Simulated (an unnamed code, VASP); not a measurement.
## MnO2: VASP beside the unnamed code

```
CELL_PARAMETERS angstrom
2.53637 0.00000 0.00000
-1.26818 2.19656 0.00000
0.00000 0.00000 4.08558
ATOMIC_POSITIONS crystal
Mn 0.00000 0.00000 0.50000
O 0.66667 0.33333 0.29371
O 0.33333 0.66667 0.70629
```

Change from the starting cell: volume scaled by 0.7, PAW files.

Alike in both runs: task single point; functional LDA; k mesh 11 × 11 × 6; occupations fermi-dirac, width 0.03 eV; collinear spin.

```csv
,VASP,unnamed code
version,VASP 6.6.1,unnamed code
potentials or method,"VASP PAW LDA potentials, release 64 (Mn_sv, O)","PAW with the unnamed code's default frozen-core files, scalar-relativistic"
plane-wave cutoff (eV),700,420
valence electrons in the cell,27,27
```

```tsv
	VASP	unnamed code	unnamed code less VASP
pressure (GPa)	132.6	133.2	+0.60
traceless stress, the component that is largest in VASP (GPa)	-41.89	-41.93	-0.049
rms of the force components (eV/Å)	3.527	3.493	-0.0334
net moment per atom (μB)	0.70	0.79	+0.088
size of the moment on the site where the two differ most (μB)	1.74	1.67	-0.072
```

LDA's correlation is that of Perdew and Zunger in VASP and of Perdew and Wang (1992) in the unnamed code. Site moments also hang on the region over which each program counts them. Atom by atom the forces differ by 0.033 eV/Å (rms over components). Both programs put the cell under a high pressure, so it lies far from rest at this level.

Noted on VASP's run: the cell as given lies far from equilibrium.

Run times:

|  | VASP | unnamed code |
| --- | --- | --- |
| wall time | not given | 2.1 s |
| run on | 1 core | 2 threads |
| processor | Intel Xeon Platinum 8259CL (Skylake/Cascade Lake) | Intel Xeon 6975P-C (Granite Rapids) |
| launch command | `mpirun -np 1 vasp_std > vasp.out` | `dft run input.yaml --threads 2 --pin off --max-ram 6144MiB --backend cpu --events-out ev --progress --plain --runs-dir out` |

Each time is that of a single run on a shared host, so it is rough. A time includes anything else that the run computed. The unnamed code was a development build.
